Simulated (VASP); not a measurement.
The system is PtSO, a slab with vacuum.

```
CELL_PARAMETERS angstrom
3.34289 0.00000 0.00000
-1.67145 2.89503 0.00000
0.00000 0.00000 29.10783
ATOMIC_POSITIONS crystal
Pt 0.00000 0.00000 0.31190
O 0.33333 0.66667 0.34504
S 0.66667 0.33333 0.27064
```

Base run:

| Property | Result |
| --- | --- |
| Program | VASP 6.6.1 |
| Functional | r2SCAN |
| Potentials or basis | VASP PAW PBE potentials, release 64 (Pt, O, S) |
| Cutoff | 520 eV |
| k mesh | 12 × 12 × 1 |
| Occupations | gaussian, width 0.01 eV |
| Spin | no spin polarisation |

Its results: band gap on the k mesh 1.50 eV (least direct gap 1.88 eV); largest force 0.063 eV/Å.

Q: The run is repeated on the same cell with these changes: functional from r2SCAN to PBE. What comes out?

A: Band gap on the k mesh 1.29 eV (least direct gap 1.63 eV); largest force 0.308 eV/Å.

Caveats: spin-orbit coupling is left out, which moves the levels of the heavy elements; the PAW data sets were made with another functional, which shifts forces and pressure a little (at least some runs).

A k mesh can miss the band edges.

Wall times with 3 atoms in the input: PBE single point, 4.3 min; r2SCAN single point, 11 min. They ran on one MPI rank of AMD EPYC 7R13. Launch command: `mpirun -np 1 vasp_std > vasp.out`. The times give a sense of scale, and aren't a controlled comparison. The hosts were shared with other jobs.
